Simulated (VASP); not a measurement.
# Fe (P6_3/mmc) in VASP: single point with r2SCAN

Aim: the single point of Fe with r2SCAN.

Everything below comes from runs of VASP 6.6.1. Logs are shortened: lines on timing, memory, paths and dates and some standing lists are left out, and cuts for length are marked.

## Step 1: The cell of the first run

The structure is hexagonal, space group P6_3/mmc (No. 194). Conventional cell: a = 2.863 Å, b = 2.863 Å, c = 4.430 Å, α = 90.00°, β = 90.00°, γ = 120.00°. Within 3.6 Å of Fe (site symmetry -6m2) lie 12 Fe at 2.76 to 2.86 Å.

This isn't the form of Fe at room conditions, which is bcc.

## Step 2: Single point, r2SCAN, collinear spin, ferromagnetic start

POSCAR

```
Fe
1.0
    2.8633719106      0.0000000000      0.0000000000
   -1.4316859553      2.4797528151      0.0000000000
    0.0000000000      0.0000000000      4.4300854867
Fe
2
Direct
    0.3333333333      0.6666666667      0.2500000000
    0.6666666667      0.3333333333      0.7500000000
```

INCAR.step1

```
  PREC = Accurate
  ENCUT = 760
  ISMEAR = 0
  SIGMA = 0.1
  LREAL = F
  LASPH = T
  NELM = 200
  ISPIN = 2
  MAGMOM = 4 4
  LMAXMIX = 4
  NBANDS = 27
  GGA = PE
  ALGO = Normal
  EDIFF = 1E-5
  LWAVE = T
  LCHARG = F
  GGA_COMPAT = F
```

INCAR.step2

```
  PREC = Accurate
  ENCUT = 760
  EDIFF = 1E-6
  ISMEAR = 0
  SIGMA = 0.1
  LREAL = F
  LASPH = T
  NELM = 200
  ALGO = Normal
  ISIF = 2
  LWAVE = F
  LCHARG = F
  ISPIN = 2
  MAGMOM = 4 4
  LORBIT = 11
  LMAXMIX = 4
  METAGGA = R2SCAN
  LMIXTAU = T
  NBANDS = 27
  ISTART = 1
  GGA_COMPAT = F
```

KPOINTS

```
Automatic mesh
0
Gamma
  6 6 4
```

Potentials or basis: VASP PAW PBE potentials, release 64 (Fe_sv).

Launch:

```console
$ cat potpaw_PBE.64/Fe_sv/POTCAR > POTCAR
$ cp INCAR.step1 INCAR
$ mpirun -np 1 vasp_std > vasp.out
$ cp INCAR.step2 INCAR
$ mpirun -np 1 vasp_std > vasp.out
```

OUTCAR:

```text
PREC = Accurate
   ENCUT = 760
   EDIFF = 1E-6
   ISMEAR = 0
   LREAL = F
   LASPH = T
   NELM = 200
   ISIF = 2
   ISPIN = 2
   LORBIT = 11
   METAGGA = R2SCAN
   ISTART = 1

 ion  position               nearest neighbor table
   1  0.333  0.667  0.250-
   2  0.667  0.333  0.750-

  LATTYP: Found a hexagonal cell.
 ALAT       =     2.8633719106
 C/A-ratio  =     1.5471568574

  Lattice vectors:

 A1 = (   2.8633719106,   0.0000000000,   0.0000000000)
 A2 = (  -1.4316859553,   2.4797528151,   0.0000000000)
 A3 = (   0.0000000000,   0.0000000000,   4.4300854867)

Analysis of symmetry for initial positions (statically):
=====================================================================
 Subroutine PRICEL returns:
 Original cell was already a primitive cell.

 Routine SETGRP: Setting up the symmetry group for a
 hexagonal supercell.

 Subroutine GETGRP returns: Found 24 space group operations
 (whereof 12 operations were pure point group operations)
 out of a pool of 24 trial point group operations.

The static configuration has the point symmetry D_3d.
 The point group associated with its full space group is D_6h.

Analysis of symmetry for dynamics (positions and initial velocities):
=====================================================================
 Subroutine PRICEL returns:
 Original cell was already a primitive cell.

 Routine SETGRP: Setting up the symmetry group for a
 hexagonal supercell.

 Subroutine GETGRP returns: Found 24 space group operations
 (whereof 12 operations were pure point group operations)
 out of a pool of 24 trial point group operations.

The dynamic configuration has the point symmetry D_3d.
 The point group associated with its full space group is D_6h.

Analysis of structural, dynamic, and magnetic symmetry:
=====================================================================
 Subroutine PRICEL returns:
 Original cell was already a primitive cell.

 Routine SETGRP: Setting up the symmetry group for a
 hexagonal supercell.

 Subroutine GETGRP returns: Found 24 space group operations
 (whereof 12 operations were pure point group operations)
 out of a pool of 24 trial point group operations.

The overall configuration has the point symmetry D_3d.
 The point group associated with its full space group is D_6h.

 Subroutine INISYM returns: Found 24 space group operations
 (whereof 12 operations are pure point group operations),
 and found     1 'primitive' translations

----------------------------------------------------------------------------------------

                                     Primitive cell

  volume of cell :      31.4556

  direct lattice vectors                    reciprocal lattice vectors
     2.863371911  0.000000000  0.000000000     0.349238601  0.201633000  0.000000000
    -1.431685955  2.479752815  0.000000000     0.000000000  0.403266001  0.000000000
     0.000000000  0.000000000  4.430085487     0.000000000  0.000000000  0.225729278

  length of vectors
     2.863371911  2.863371911  4.430085487     0.403266001  0.403266001  0.225729278

  position of ions in fractional coordinates (direct lattice)
     0.333333333  0.666666667  0.250000000
     0.666666667  0.333333333  0.750000000

  ion indices of the primitive-cell ions
   primitive index   ion index
                 1           1
                 2           2

----------------------------------------------------------------------------------------

 KPOINTS: Automatic mesh

Automatic generation of k-mesh.
 Grid dimensions read from file:
 generate k-points for:    6    6    4

 Generating k-lattice:

  Cartesian coordinates                     Fractional coordinates (reciprocal lattice)
     0.058206433  0.033605500  0.000000000     0.166666667  0.000000000  0.000000000
     0.000000000  0.067211000  0.000000000     0.000000000  0.166666667  0.000000000
     0.000000000  0.000000000  0.056432320     0.000000000  0.000000000  0.250000000

  Length of vectors
     0.067211000  0.067211000  0.056432320

  Shift w.r.t. Gamma in fractional coordinates (k-lattice)
     0.000000000  0.000000000  0.000000000

 Subroutine IBZKPT returns following result:
 ===========================================

 Found     21 irreducible k-points:

 Following reciprocal coordinates:
            Coordinates               Weight
  0.000000  0.000000  0.000000      1.000000
  0.166667  0.000000  0.000000      6.000000
  0.333333  0.000000  0.000000      6.000000
  0.500000  0.000000  0.000000      3.000000
  0.166667  0.166667  0.000000      6.000000
  0.333333  0.166667  0.000000     12.000000
[... 13 lines left out ...]
  0.333333  0.166667  0.500000     12.000000
  0.333333  0.333333  0.500000      2.000000
   k-points           NKPTS =     21   k-points in BZ     NKDIM =     21   number of bands    NBANDS=     27
   number of dos      NEDOS =    301   number of ions     NIONS =      2
   total plane-waves  NPLWV =  31360
   dimension x,y,z NGX =    28 NGY =   28 NGZ =   40
   dimension x,y,z NGXF=    56 NGYF=   56 NGZF=   80
   ions per type =               2
   NGX,Y,Z   is equivalent  to a cutoff of  16.26, 16.26, 15.01 a.u.
   NGXF,Y,Z  is equivalent  to a cutoff of  32.51, 32.51, 30.02 a.u.
 SYSTEM =  unknown system
   PREC   = accura    normal or accurate (medium, high low for compatibility)
   ISTART =      1    job   : 0-new  1-cont  2-samecut
   ICHARG =      0    charge: 1-file 2-atom 10-const
   ISPIN  =      2    spin polarized calculation?
   LNONCOLLINEAR =      F non collinear calculations
   LSORBIT =      F    spin-orbit coupling
   LASPH  =      T    aspherical Exc in radial PAW
   ENCUT  =  760.0 eV  55.86 Ry    7.47 a.u.   6.44  6.44  9.96*2*pi/ulx,y,z
   NELM   =    200;   NELMIN=  2; NELMDL=  0     # of ELM steps
   EDIFF  = 0.1E-05   stopping-criterion for ELM
   LREAL  =      F    real-space projection
   EDIFFG = 0.1E-04   stopping-criterion for IOM
   NSW    =      0    number of steps for IOM
   IBRION =     -1    ionic relax: 0-MD 1-quasi-New 2-CG
   NFREE  =      0    steps in history (QN), initial steepest desc. (CG)
   ISIF   =      2    stress and relaxation
   ISYM   =      2    0-nonsym 1-usesym 2-fastsym
   POTIM  = 0.5000    time-step for ionic-motion
   TEBEG  =    0.0;   TEEND  =   0.0 temperature during run
   PSTRESS=    0.0 pullay stress
   NELECT =      32.0000    total number of electrons
   NUPDOWN=      -1.0000    fix difference up-down
   EMIN   =  10.00;   EMAX   =-10.00  energy-range for DOS
   EFERMI =   0.00;   METHOD = LEGACY
   ISMEAR =     0;   SIGMA  =   0.10  broadening in eV -4-tet -1-fermi 0-gaus
   EFERMI_NEDOS =   21; number of points for ismear=-14 and -15
   IALGO  =     38    algorithm
   IMIX   =      4    mixing-type and parameters
     AMIX     =   0.40;   BMIX     =  1.00
     AMIX_MAG =   1.60;   BMIX_MAG =  1.00
  volume/ion in A,a.u.               =      15.73       106.14
  Fermi-wavevector in a.u.,A,eV,Ry     =   1.646489  3.111412 36.884371  2.710925
  Thomas-Fermi vector in A             =   2.736108
   LORBIT       =     11    0 simple, 1 ext, 2 COOP (PROOUT), +10 PAW based schemes
   METAGGA = R2SCAN    functional components
   LHFCALC =     F    Hartree Fock is set to
   AEXX    =    0.0000 exact exchange contribution
   IVDW    =     0    specifies the selected vdW correction
   LEPSILON=     F    determine dielectric tensor
   LRPA    =     F    only Hartree local field effects (RPA)
 spin polarized calculation
 Gauss-broadening in eV      SIGMA  =   0.10
  energy-cutoff  :      760.00
  volume of cell :       31.46
 maximum number of plane-waves:      1518
 NGX is ok and might be reduce to    28
   NGX = 13   NGY = 13   NGZ = 19

 number of electron      32.0000014 magnetization       6.1527722

 Free energy of the ion-electron system (eV)
  ---------------------------------------------------
  ext. energy  EPLUGINS =         0.00000000
  ---------------------------------------------------
  free energy    TOTEN  =       -27.88180993 eV

  energy without entropy =      -27.86545518  energy(sigma->0) =      -27.87363255

 E-fermi :   8.4764     XC(G=0): -12.8770

 val. band max:        8.4749884363   @ k =   0.3333   0.3333   0.0000
 cond. band min:       8.5095691270   @ k =   0.1667   0.0000   0.2500
 fundamental gap:      0.0345806907
 Fermi energy:         8.4763546110

 spin component 1

 k-point     1 :       0.0000    0.0000    0.0000
  band No.  band energies     occupation
      1     -84.7833      1.00000
      2     -84.7630      1.00000
      3     -49.4915      1.00000
      4     -49.4915      1.00000
      5     -49.4671      1.00000
      6     -49.4671      1.00000
[... 19 lines left out ...]
     26      27.7357      0.00000
     27      28.6310      0.00000

 k-point     2 :       0.1667    0.0000    0.0000
  band No.  band energies     occupation
      1     -84.7801      1.00000
      2     -84.7621      1.00000
      3     -49.5093      1.00000
      4     -49.4980      1.00000
      5     -49.4861      1.00000
      6     -49.4700      1.00000
[... 19 lines left out ...]
     26      28.3841      0.00000
     27      29.7110      0.00000

 k-point     3 :       0.3333    0.0000    0.0000
  band No.  band energies     occupation
      1     -84.7729      1.00000
      2     -84.7611      1.00000
      3     -49.5453      1.00000
      4     -49.5233      1.00000
      5     -49.5104      1.00000
      6     -49.4762      1.00000
[... 503 lines left out ...]
  band No.  band energies     occupation
      1     -84.7649      1.00000
      2     -84.7649      1.00000
      3     -49.5491      1.00000
      4     -49.5491      1.00000
      5     -49.5084      1.00000
      6     -49.5084      1.00000
[... 19 lines left out ...]
     26      24.5449      0.00000
     27      28.9798      0.00000

 k-point    21 :       0.3333    0.3333    0.5000
  band No.  band energies     occupation
      1     -84.7639      1.00000
      2     -84.7639      1.00000
      3     -49.5389      1.00000
      4     -49.5389      1.00000
      5     -49.5311      1.00000
      6     -49.5311      1.00000
[... 19 lines left out ...]
     26      26.7101      0.00000
     27      27.8776      0.00000
 Fermi energy:         8.4763546110

 spin component 2

 k-point     1 :       0.0000    0.0000    0.0000
  band No.  band energies     occupation
      1     -79.9406      1.00000
      2     -79.9144      1.00000
      3     -44.7439      1.00000
      4     -44.6309      1.00000
      5     -44.6309      1.00000
      6     -44.6009      1.00000
[... 19 lines left out ...]
     26      29.0472      0.00000
     27      29.0472      0.00000

 k-point     2 :       0.1667    0.0000    0.0000
  band No.  band energies     occupation
      1     -79.9363      1.00000
      2     -79.9132      1.00000
      3     -44.7297      1.00000
      4     -44.6551      1.00000
      5     -44.6394      1.00000
      6     -44.6265      1.00000
[... 19 lines left out ...]
     26      29.6412      0.00000
     27      29.8713      0.00000

 k-point     3 :       0.3333    0.0000    0.0000
  band No.  band energies     occupation
      1     -79.9269      1.00000
      2     -79.9118      1.00000
      3     -44.7047      1.00000
      4     -44.6953      1.00000
      5     -44.6762      1.00000
      6     -44.6558      1.00000
[... 504 lines left out ...]
      1     -79.9167      1.00000
      2     -79.9167      1.00000
      3     -44.7299      1.00000
      4     -44.7299      1.00000
      5     -44.6588      1.00000
      6     -44.6588      1.00000
[... 19 lines left out ...]
     26      25.4566      0.00000
     27      29.8065      0.00000

 k-point    21 :       0.3333    0.3333    0.5000
  band No.  band energies     occupation
      1     -79.9153      1.00000
      2     -79.9153      1.00000
      3     -44.7226      1.00000
      4     -44.7226      1.00000
      5     -44.6844      1.00000
      6     -44.6844      1.00000
[... 19 lines left out ...]
     26      27.9777      0.00000
     27      28.5534      0.00000

------------------------ aborting loop because EDIFF is reached ----------------------------------------

  FORCE on cell =-STRESS in cart. coord.  units (eV):
  Direction    XX          YY          ZZ          XY          YZ          ZX
  --------------------------------------------------------------------------------------
  -------------------------------------------------------------------------------------
  Total       -5.1869633     -5.1869633     -3.3563878      0.0000000      0.0000000      0.0000000
  in kB     -264.1955479   -264.1955479   -170.9560413      0.0000000      0.0000000      0.0000000
  external PRESSURE =    -233.1157124 kB  Pullay stress =       0.0000000 kB

 VOLUME and BASIS-vectors are now :
 -----------------------------------------------------------------------------
  energy-cutoff  :      760.00
  volume of cell :       31.46
      direct lattice vectors                 reciprocal lattice vectors
     2.863371911  0.000000000  0.000000000     0.349238601  0.201633000  0.000000000
    -1.431685955  2.479752815  0.000000000     0.000000000  0.403266001  0.000000000
     0.000000000  0.000000000  4.430085487     0.000000000  0.000000000  0.225729278

 POSITION                                       TOTAL-FORCE (eV/Angst)
 -----------------------------------------------------------------------------------
     -0.00000      1.65317      1.10752         0.000000      0.000000      0.000000
      1.43169      0.82658      3.32256        -0.000000     -0.000000      0.000000
 -----------------------------------------------------------------------------------
    total drift:                               -0.000000      0.000000     -0.000000

  FREE ENERGIE OF THE ION-ELECTRON SYSTEM (eV)
  ---------------------------------------------------
  free  energy   TOTEN  =       -27.8818099266 eV

  energy  without entropy=      -27.8654551798  energy(sigma->0) =      -27.87363255

 total charge

# of ion       s       p       d       tot
------------------------------------------
    1        2.152   6.010   5.441  13.603
    2        2.152   6.010   5.441  13.603
--------------------------------------------------
tot          4.305  12.021  10.881  27.206

 magnetization (x)

# of ion       s       p       d       tot
------------------------------------------
    1        0.006  -0.007   3.145   3.143
    2        0.006  -0.007   3.145   3.143
--------------------------------------------------
tot          0.012  -0.015   6.290   6.287
```

Wall time 4.8 min (1 thread of Intel Xeon Platinum 8259CL at 2.50GHz (Skylake/Cascade Lake), shared host); peak memory 0.22 GiB.

What came out:

```
Free energy                                           : -27.8818 eV
Pressure                                              : -23.3 GPa
Net moment                                            : 6.15 μB per cell
Site moments                                          : Fe +3.14 μB
Valence electrons inside the program's atomic spheres : Fe 13.60
```

Stress tensor (GPa, compression positive):
```
-26.42   0.00   0.00
  0.00 -26.42   0.00
  0.00   0.00 -17.10
```

Caveat: the k points lie up to 0.42 Å⁻¹ apart; the PAW data sets were made with another functional, which shifts forces and pressure a little.
